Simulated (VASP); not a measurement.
# MgO in VASP: single point with PBE+D3(BJ)

Aim: the single point of MgO with PBE+D3(BJ).

Program: VASP 6.6.1. These are calculated values, not measurements. Logs are shortened: lines on timing, memory, paths and dates and some standing lists are left out, and cuts for length are marked.

## Step 1: The cell of the first run

The cell holds a slab with vacuum, 4 atoms: a = 3.295 Å, b = 3.295 Å, c = 17.500 Å, α = 90.00°, β = 90.00°, γ = 120.00°.

## Step 2: Single point, PBE+D3(BJ) (layers slid over each other)

Contents of INCAR:

```
SYSTEM = MgO
PREC = Accurate ; ENCUT = 520
EDIFF = 1E-6 ; ISMEAR = 0
SIGMA = 0.05 ; LREAL = .FALSE.
LASPH = .TRUE. ; NELM = 120
ALGO = Normal ; ISIF = 2
LWAVE = .FALSE. ; LCHARG = .TRUE.
LDIPOL = .TRUE. ; IDIPOL = 3
DIPOL = 0.5 0.5 0.366 ; GGA = PE
IVDW = 12 ; LELF = .TRUE.
LVHAR = .TRUE. ; LVACPOTAV = .TRUE.
NBANDS = 16 ; GGA_COMPAT = .FALSE.
NELMDL = -8
```

Contents of KPOINTS:

```
Automatic mesh
0
G
  9 9 1
  0 0 0
```

Contents of POSCAR:

```
MgO
1.0
    3.2945170974      0.0000000000      0.0000000000
   -1.6472585487      2.8531354995      0.0000000000
    0.0000000000      0.0000000000     17.5000000000
Mg O
2 2
Direct
    0.3333333333      0.6666666667      0.2571428571
    0.8333333333      1.0000000000      0.4742857143
    0.6666666667      0.3333333333      0.2571428571
    0.5000000000      1.3333333333      0.4742857143
```

Potentials or basis: VASP PAW PBE potentials, release 64 (Mg, O).

Started as:

```bash
$ cat potpaw_PBE.64/Mg/POTCAR potpaw_PBE.64/O/POTCAR > POTCAR
$ mpirun -np 1 vasp_std > vasp.out
```

OUTCAR:

```text
SYSTEM = MgO
   PREC = Accurate
   ENCUT = 520
   EDIFF = 1E-6
   ISMEAR = 0
   LREAL = .FALSE.
   LASPH = .TRUE.
   NELM = 120
   ISIF = 2
   GGA = PE
   IVDW = 12
   NELMDL = -8
 IVDW          = 12

 ion  position               nearest neighbor table
   1  0.333  0.667  0.257-   3 1.90   3 1.90   3 1.90
   2  0.833  0.000  0.474-   4 1.90   4 1.90   4 1.90
   3  0.667  0.333  0.257-   1 1.90   1 1.90   1 1.90
   4  0.500  0.333  0.474-   2 1.90   2 1.90   2 1.90

  LATTYP: Found a hexagonal cell.
 ALAT       =     3.2945170974
 C/A-ratio  =     5.3118558753

  Lattice vectors:

 A1 = (   3.2945170974,   0.0000000000,   0.0000000000)
 A2 = (  -1.6472585487,   2.8531354995,   0.0000000000)
 A3 = (   0.0000000000,   0.0000000000,  17.5000000000)

Analysis of symmetry for initial positions (statically):
=====================================================================
 Subroutine PRICEL returns:
 Original cell was already a primitive cell.

 Routine SETGRP: Setting up the symmetry group for a
 hexagonal supercell.

 Subroutine GETGRP returns: Found  2 space group operations
 (whereof  1 operations were pure point group operations)
 out of a pool of 24 trial point group operations.

The static configuration has the point symmetry C_1 .
 The point group associated with its full space group is S_2 .

Analysis of symmetry for dynamics (positions and initial velocities):
=====================================================================
 Subroutine PRICEL returns:
 Original cell was already a primitive cell.

 Routine SETGRP: Setting up the symmetry group for a
 hexagonal supercell.

 Subroutine GETGRP returns: Found  2 space group operations
 (whereof  1 operations were pure point group operations)
 out of a pool of 24 trial point group operations.

The dynamic configuration has the point symmetry C_1 .
 The point group associated with its full space group is S_2 .

 Subroutine INISYM returns: Found  2 space group operations
 (whereof  1 operations are pure point group operations),
 and found     1 'primitive' translations

----------------------------------------------------------------------------------------

                                     Primitive cell

  volume of cell :     164.4948

  direct lattice vectors                    reciprocal lattice vectors
     3.294517097  0.000000000  0.000000000     0.303534621  0.175245795  0.000000000
    -1.647258549  2.853135500  0.000000000     0.000000000  0.350491591  0.000000000
     0.000000000  0.000000000 17.500000000     0.000000000  0.000000000  0.057142857

  length of vectors
     3.294517097  3.294517097 17.500000000     0.350491591  0.350491591  0.057142857

  position of ions in fractional coordinates (direct lattice)
     0.333333333  0.666666667  0.257142857
     0.833333333  0.000000000  0.474285714
     0.666666667  0.333333333  0.257142857
     0.500000000  0.333333333  0.474285714

  ion indices of the primitive-cell ions
   primitive index   ion index
                 1           1
                 2           2
                 3           3
                 4           4

----------------------------------------------------------------------------------------

 KPOINTS: Automatic mesh

Automatic generation of k-mesh.
 Grid dimensions read from file:
 generate k-points for:    9    9    1

 Generating k-lattice:

  Cartesian coordinates                     Fractional coordinates (reciprocal lattice)
     0.033726069  0.019471755  0.000000000     0.111111111  0.000000000  0.000000000
     0.000000000  0.038943510  0.000000000     0.000000000  0.111111111  0.000000000
     0.000000000  0.000000000  0.057142857     0.000000000  0.000000000  1.000000000

  Length of vectors
     0.038943510  0.038943510  0.057142857

  Shift w.r.t. Gamma in fractional coordinates (k-lattice)
     0.000000000  0.000000000  0.000000000

 Subroutine IBZKPT returns following result:
 ===========================================

 Found     41 irreducible k-points:

 Following reciprocal coordinates:
            Coordinates               Weight
  0.000000  0.000000  0.000000      1.000000
  0.111111  0.000000  0.000000      2.000000
  0.000000  0.111111  0.000000      2.000000
 -0.111111  0.111111  0.000000      2.000000
  0.222222  0.000000  0.000000      2.000000
  0.000000  0.222222  0.000000      2.000000
[... 16 lines left out ...]
  0.333333  0.111111  0.000000      2.000000
 -0.111111  0.444444  0.000000      2.000000
 [... further k-points ...]
   k-points           NKPTS =     41   k-points in BZ     NKDIM =     41   number of bands    NBANDS=     16
   number of dos      NEDOS =    301   number of ions     NIONS =      4
   total plane-waves  NPLWV = 109760
   dimension x,y,z NGX =    28 NGY =   28 NGZ =  140
   dimension x,y,z NGXF=    56 NGYF=   56 NGZF=  280
   ions per type =               2   2
   NGX,Y,Z   is equivalent  to a cutoff of  14.13, 14.13, 13.30 a.u.
   NGXF,Y,Z  is equivalent  to a cutoff of  28.26, 28.26, 26.60 a.u.
 SYSTEM =  MgO
   PREC   = accura    normal or accurate (medium, high low for compatibility)
   ISTART =      0    job   : 0-new  1-cont  2-samecut
   ICHARG =      2    charge: 1-file 2-atom 10-const
   ISPIN  =      1    spin polarized calculation?
   LNONCOLLINEAR =      F non collinear calculations
   LSORBIT =      F    spin-orbit coupling
   LASPH  =      T    aspherical Exc in radial PAW
   ENCUT  =  520.0 eV  38.22 Ry    6.18 a.u.   6.13  6.13 32.54*2*pi/ulx,y,z
   NELM   =    120;   NELMIN=  2; NELMDL= -8     # of ELM steps
   EDIFF  = 0.1E-05   stopping-criterion for ELM
   LREAL  =      F    real-space projection
   EDIFFG = 0.1E-04   stopping-criterion for IOM
   NSW    =      0    number of steps for IOM
   IBRION =     -1    ionic relax: 0-MD 1-quasi-New 2-CG
   NFREE  =      0    steps in history (QN), initial steepest desc. (CG)
   ISIF   =      2    stress and relaxation
   ISYM   =      2    0-nonsym 1-usesym 2-fastsym
   POTIM  = 0.5000    time-step for ionic-motion
   TEBEG  =    0.0;   TEEND  =   0.0 temperature during run
   PSTRESS=    0.0 pullay stress
   NELECT =      16.0000    total number of electrons
   NUPDOWN=      -1.0000    fix difference up-down
   EMIN   =  10.00;   EMAX   =-10.00  energy-range for DOS
   EFERMI =   0.00;   METHOD = LEGACY
   ISMEAR =     0;   SIGMA  =   0.05  broadening in eV -4-tet -1-fermi 0-gaus
   EFERMI_NEDOS =   21; number of points for ismear=-14 and -15
   IALGO  =     38    algorithm
   IMIX   =      4    mixing-type and parameters
     AMIX     =   0.40;   BMIX     =  1.00
     AMIX_MAG =   1.60;   BMIX_MAG =  1.00
  volume/ion in A,a.u.               =      41.12       277.52
  Fermi-wavevector in a.u.,A,eV,Ry     =   0.752889  1.422753  7.712345  0.566841
  Thomas-Fermi vector in A             =   1.850203
   LORBIT       =      0    0 simple, 1 ext, 2 COOP (PROOUT), +10 PAW based schemes
   GGA     = PE    functional components
   LHFCALC =     F    Hartree Fock is set to
   AEXX    =    0.0000 exact exchange contribution
   IVDW    =    12    specifies the selected vdW correction
   LEPSILON=     F    determine dielectric tensor
   LRPA    =     F    only Hartree local field effects (RPA)
 non-spin polarized calculation
 Gauss-broadening in eV      SIGMA  =   0.05
  energy-cutoff  :      520.00
  volume of cell :      164.49
 maximum number of plane-waves:      4470
 NGX is ok and might be reduce to    28
   NGX = 13   NGY = 13   NGZ = 65

 dipolmoment           0.000000      0.000000     -0.000000 electrons x Angstroem

 number of electron      15.9999997 magnetization

 dipolmoment           0.000000      0.000000      0.000000 electrons x Angstroem

 Free energy of the ion-electron system (eV)
  ---------------------------------------------------
  ext. energy  EPLUGINS =         0.00000000
  ---------------------------------------------------
  free energy    TOTEN  =       -21.96622260 eV

  energy without entropy =      -21.96622260  energy(sigma->0) =      -21.96622260

 E-fermi :  -3.2550     XC(G=0):  -3.7989

 val. band max:       -3.5346920763   @ k =   0.3333   0.3333   0.0000
 cond. band min:      -0.6764597721   @ k =   0.0000   0.0000   0.0000
 fundamental gap:      2.8582323042
 Fermi energy:        -3.2550018083

 k-point     1 :       0.0000    0.0000    0.0000
  band No.  band energies     occupation
      1     -19.0309      2.00000
      2     -18.9995      2.00000
      3      -4.9625      2.00000
      4      -4.3082      2.00000
      5      -4.0040      2.00000
      6      -3.9981      2.00000
[... 8 lines left out ...]
     15       4.9430      0.00000
     16       7.6709      0.00000

 k-point     2 :       0.1111    0.0000    0.0000
  band No.  band energies     occupation
      1     -18.9841      2.00000
      2     -18.9540      2.00000
      3      -4.8683      2.00000
      4      -4.3483      2.00000
      5      -4.3242      2.00000
      6      -4.1826      2.00000
[... 8 lines left out ...]
     15       5.1671      0.00000
     16       7.8750      0.00000

 k-point     3 :       0.0000    0.1111    0.0000
  band No.  band energies     occupation
      1     -18.9842      2.00000
      2     -18.9539      2.00000
      3      -4.8683      2.00000
      4      -4.3398      2.00000
      5      -4.3366      2.00000
      6      -4.1842      2.00000
[... 8 lines left out ...]
     15       5.1677      0.00000
     16       7.8797      0.00000

 k-point     4 :      -0.1111    0.1111    0.0000
  band No.  band energies     occupation
      1     -18.9841      2.00000
      2     -18.9540      2.00000
      3      -4.8683      2.00000
      4      -4.3510      2.00000
      5      -4.3261      2.00000
      6      -4.1832      2.00000
[... 8 lines left out ...]
     15       5.1672      0.00000
     16       7.8752      0.00000

 k-point     5 :       0.2222    0.0000    0.0000
  band No.  band energies     occupation
      1     -18.8632      2.00000
      2     -18.8364      2.00000
      3      -5.0532      2.00000
      4      -4.9423      2.00000
      5      -4.5529      2.00000
      6      -4.1039      2.00000
[... 8 lines left out ...]
     15       5.7553      0.00000
     16       7.8934      0.00000

 k-point     6 :       0.0000    0.2222    0.0000
  band No.  band energies     occupation
      1     -18.8633      2.00000
      2     -18.8362      2.00000
      3      -5.0614      2.00000
      4      -4.9391      2.00000
      5      -4.5547      2.00000
      6      -4.0993      2.00000
[... 8 lines left out ...]
     15       5.7563      0.00000
     16       8.0056      0.00000
[... 267 lines left out ...]
 k-point    21 :       0.1111    0.2222    0.0000
  band No.  band energies     occupation
      1     -18.7685      2.00000
      2     -18.7441      2.00000
      3      -5.4035      2.00000
      4      -5.2804      2.00000
      5      -4.3373      2.00000
      6      -4.2503      2.00000
[... 8 lines left out ...]
     15       6.2151      0.00000
     16       7.1393      0.00000

 k-point    22 :       0.3333   -0.1111    0.0000
  band No.  band energies     occupation
      1     -18.7682      2.00000
      2     -18.7445      2.00000
      3      -5.3978      2.00000
      4      -5.2844      2.00000
      5      -4.3331      2.00000
      6      -4.2524      2.00000
[... 8 lines left out ...]
     15       6.2279      0.00000
     16       7.0713      0.00000

 k-point    23 :       0.3333    0.1111    0.0000
  band No.  band energies     occupation
      1     -18.6489      2.00000
      2     -18.6287      2.00000
      3      -5.8088      2.00000
      4      -5.6960      2.00000
      5      -4.3824      2.00000
      6      -4.3440      2.00000
[... 8 lines left out ...]
     15       6.1010      0.00000
     16       6.6390      0.00000

 k-point    24 :      -0.1111    0.4444    0.0000
  band No.  band energies     occupation
      1     -18.6491      2.00000
      2     -18.6282      2.00000
      3      -5.8220      2.00000
      4      -5.6920      2.00000
      5      -4.3761      2.00000
      6      -4.3455      2.00000
[... 8 lines left out ...]
     15       6.0942      0.00000
     16       6.8481      0.00000

 [... further k-points ...]

------------------------ aborting loop because EDIFF is reached ----------------------------------------

 Edisp (eV)   -0.44684

 E8    (eV) :    -0.1815

  FORCE on cell =-STRESS in cart. coord.  units (eV):
  Direction    XX          YY          ZZ          XY          YZ          ZX
  --------------------------------------------------------------------------------------
  -------------------------------------------------------------------------------------
  Total      -0.17060    -0.21502    -0.28333     0.08814     0.06898    -0.10485
  in kB      -1.66161    -2.09434    -2.75962     0.85850     0.67190    -1.02127
  external pressure =       -2.17 kB  Pullay stress =        0.00 kB

 VOLUME and BASIS-vectors are now :
 -----------------------------------------------------------------------------
  energy-cutoff  :      520.00
  volume of cell :      164.49
      direct lattice vectors                 reciprocal lattice vectors
     3.294517097  0.000000000  0.000000000     0.303534621  0.175245795  0.000000000
    -1.647258549  2.853135500  0.000000000     0.000000000  0.350491591  0.000000000
     0.000000000  0.000000000 17.500000000     0.000000000  0.000000000  0.057142857

 POSITION                                       TOTAL-FORCE (eV/Angst)
 -----------------------------------------------------------------------------------
     -0.00000      1.90209      4.50000        -0.004046     -0.011779      0.087166
      2.74543      0.00000      8.30000         0.004046      0.011779     -0.087166
      1.64726      0.95105      4.50000         0.031643     -0.006470     -0.025330
      1.09817      0.95105      8.30000        -0.031643      0.006470      0.025330
 -----------------------------------------------------------------------------------
    total drift:                                0.000019     -0.000019      0.000056

  FREE ENERGIE OF THE ION-ELECTRON SYSTEM (eV)
  ---------------------------------------------------
  free  energy   TOTEN  =       -22.4130638529 eV

  energy  without entropy=      -22.4130638529  energy(sigma->0) =      -22.41306385

 vacuum level on the upper side and lower side of the slab         1.884         1.884
```

It took 2.9 min on 1 thread of Intel Xeon 8481C, shared host; peak memory 0.37 GiB.

What came out:

- Free energy: -22.4131 eV
- Largest force: 0.088 eV/Å
- Band gap on the k mesh: 2.86 eV (least direct gap 3.31 eV)
- Dispersion energy per atom: -0.112 eV

Forces on the atoms (eV/Å):
```
Mg  -0.004 -0.012  0.087
Mg   0.004  0.012 -0.087
O    0.032 -0.006 -0.025
O   -0.032  0.006  0.025
```

Caveat: the cell differs from its parent crystal (layers slid over each other).
